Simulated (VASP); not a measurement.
MnO2: single point with PBEsol+D3(BJ)

Crystal: MnO2.

```
CELL_PARAMETERS angstrom
1.41828 0.81884 4.49952
-1.41828 0.81884 4.49952
0.00000 -1.63769 4.49952
ATOMIC_POSITIONS crystal
Mn 0.00000 0.00000 0.00000
O 0.73694 0.73694 0.73694
O 0.26306 0.26306 0.26306
```

- Program: VASP 6.6.1
- Task: single point
- Functional: PBEsol
- Dispersion: D3(BJ)
- Potentials or basis: VASP PAW PBE potentials, release 64 (Mn_pv, O)
- Cutoff: 520 eV
- k mesh: 11 × 11 × 11
- Occupations: fermi-dirac, width 0.05 eV
- Spin: collinear spin, ferromagnetic start
- Starting moments: [4.0, 0.0, 0.0] μB
- Dipole correction: no
- Further INCAR settings: ALGO = Normal; EDIFF = 1e-06; NBANDS = 24

```yaml
Pressure: 0.7 GPa
Largest_force: 0.085 eV/Å
Band_gap_on_the_k_mesh: 0.67 eV (least direct gap 0.74 eV)
Net_moment: 3.00 μB per cell
Site_moments: Mn +2.82; O +0.05 μB
Valence_electrons_inside_the_program's_atomic_spheres: Mn 11.81; O 4.99
Dispersion_energy_per_atom: -0.113 eV
```

Forces in eV/Å, atoms in the order of the input:
```
Mn   0.000  0.000  0.000
O    0.000  0.000  0.085
O    0.000  0.000 -0.085
```

Stress tensor (GPa, compression positive):
```
0.93 0.00 0.00
0.00 0.93 0.00
0.00 0.00 0.26
```

Levels at points of the mesh, in eV from the valence-band top:
Spin up:
```
           k point  band 11  band 12  band 13  band 14  band 15  band 16  band 17  band 18
(0.00, 0.00, 0.00)    -1.50    -1.50    -1.20    -0.33     2.88     2.88     7.18    10.23
```
Spin down:
```
           k point  band 7  band 8  band 9  band 10  band 11  band 12  band 13  band 14  band 15  band 16
(0.00, 0.00, 0.00)   -5.22   -5.22   -1.40    -1.40    -1.01     0.67     0.67     2.39     4.24     4.24
```

Run time: 14 min on 1 thread of Intel Xeon 8259CL, on a shared host, peak memory 0.35 GiB.

Caveat: three body term missing; the PAW data sets were made with another functional, which shifts forces and pressure a little; a cell with one magnetic atom can't hold antiferromagnetic order, which such compounds often take. A k mesh can miss the band edges.
